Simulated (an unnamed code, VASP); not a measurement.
## One calculation of MnO, two programs

File INCAR:

```
SYSTEM = MnO
ALGO = Normal ; EDIFF = 1E-6
EDIFFG = -0.02 ; ENCUT = 520
GGA = PE ; IBRION = 2
ISIF = 2 ; ISMEAR = -1
ISPIN = 2 ; LASPH = .TRUE.
LCHARG = .FALSE. ; LMAXMIX = 4
LORBIT = 11 ; LREAL = .FALSE.
LWAVE = .FALSE. ; MAGMOM = 5 0
NELM = 150 ; NSW = 80
PREC = Accurate ; SIGMA = 0.05
```

Contents of KPOINTS:

```
k-points
0
G
  13 13 13
  0 0 0
```

POSCAR

```
MnO
1.0
    0.0000000000      2.2230000000      2.2230000000
    2.2230000000      0.0000000000      2.2230000000
    2.2230000000      2.2230000000      0.0000000000
Mn O
1 1
Direct
    0.0000000000      0.0000000000      0.0000000000
    0.5000000000      0.5000000000      0.5000000000
```

Input for the unnamed code:

```yaml
crystal:
  lattice:
    - [0.0, 2.223, 2.223]
    - [2.223, 0.0, 2.223]
    - [2.223, 2.223, 0.0]
  atoms:
    - { symbol: Mn, position: [0.0, 0.0, 0.0], spin: 5.0 }
    - { symbol: O, position: [0.5, 0.5, 0.5] }
magnetization:
  spin_polarized: true
kpoints:
  mp_grid: { grid: [13, 13, 13] }
scf:
  occupations: { method: fermi_dirac, width: 0.05 }
hamiltonian:
  xc: pbe
  pseudopotentials: { kind: paw }
output:
  forces: true
  stress: true
  populations: true
  efg:
    quadrupole_moments_barn: { Mn: 0.33, O: -0.02558 }
    contact_densities: true
relax:
  f_tol: 0.02
  max_steps: 60
```

Alike in both runs: task relaxation of the atoms; functional PBE; k mesh 13 × 13 × 13; occupations fermi-dirac, width 0.05 eV; collinear spin.

|  | VASP | unnamed code |
| --- | --- | --- |
| version | VASP 6.6.1 | unnamed code |
| potentials or method | VASP PAW PBE potentials, release 64 (Mn_pv, O) | plane-wave PAW, scalar-relativistic |
| plane-wave cutoff (eV) | 520 | 420 |
| valence electrons in the cell | 19 | 21 |

|  | VASP | unnamed code | unnamed code less VASP |
| --- | --- | --- | --- |
| net moment per atom (μB) | 2.38 | 2.38 | 0.000 |
| size of the moment on the site where the two differ most (μB) | 4.32 | 4.04 | -0.284 |

Site moments also hang on the region over which each program counts them. VASP's potentials hold 19 valence electrons a cell and the unnamed code's 21, so a difference there can come from the potentials and not from the codes. The unnamed code's warnings: stress scf threshold loose.

Noted on VASP's run: the relaxation stopped at its first step, so nothing moved.

Cost of the runs:

- unnamed code: 7.5 s of wall time on 1 thread of an Arm Neoverse V2, started by `dft run input.yaml --threads 1 --pin off --max-ram 3072MiB --backend cpu --events-out ev --progress --plain --runs-dir out`.

Each run was timed once on a host shared with other jobs, which can slow it. The unnamed code's time covers its whole relaxation. The unnamed code was a development build. These times show the scale of the cost.
